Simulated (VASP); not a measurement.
A run of VASP 6.6.1 is set up as follows.

File INCAR:

```
SYSTEM = GaN
PREC = Accurate
ENCUT = 520
EDIFF = 1E-6
ISMEAR = 0
SIGMA = 0.05
LREAL = .FALSE.
LASPH = .TRUE.
NELM = 60
ALGO = Normal
ISIF = 2
LWAVE = .FALSE.
LCHARG = .TRUE.
LELF = .TRUE.
LVHAR = .TRUE.
NBANDS = 46
LUSENCCL = .FALSE.
```

File KPOINTS:

```
Automatic mesh
0
G
  6 6 6
  0 0 0
```

Contents of POSCAR:

```
GaN
1.0
    4.8875616795      0.1770183773      0.0469133609
   -0.1770183773     -4.6368526344      0.0073068861
   -0.0469133609      0.0073068861     -4.5323076302
Ga N
4 4
Direct
   -0.0285503852      0.4627104054      0.4788012190
    0.5159010440     -0.0124351355      0.5273079506
    0.5133667808      0.4699746931      0.0062094703
    0.0035291342      0.0017466973     -0.0003750395
    0.7624770782      0.7903386800      0.7556720913
    0.2489118567      0.2265883169      0.7502602945
    0.2379802239      0.7910324489      0.2105140505
    0.7463842673      0.2700438938      0.2716099634
```

Potentials or basis: VASP PAW LDA potentials, release 64 (Ga_d, N).

Launch:

```bash
$ cat potpaw_LDA.64/Ga_d/POTCAR potpaw_LDA.64/N/POTCAR > POTCAR
$ mpirun -np 1 vasp_std > vasp.out
```

(1) Estimate the largest force.

(2) Estimate the band gap on the k mesh.

(3) What does it give for the pressure?

Results:

(1) 9.011 eV/Å.

(2) 0.42 eV, direct.

(3) -10.2 GPa.

Caveat: the cell differs from its parent crystal (atoms moved at random and the cell strained at random); forces of over 1 eV/Å act on the atoms, so gaps and moduli don't describe the material at rest.

The LDA single point behind this (8 atoms in its input) took 6.6 min (wall time) on one NVIDIA H100 GPU, with one MPI rank of AMD EPYC 7R13 (Zen 3). The host was shared with other jobs.
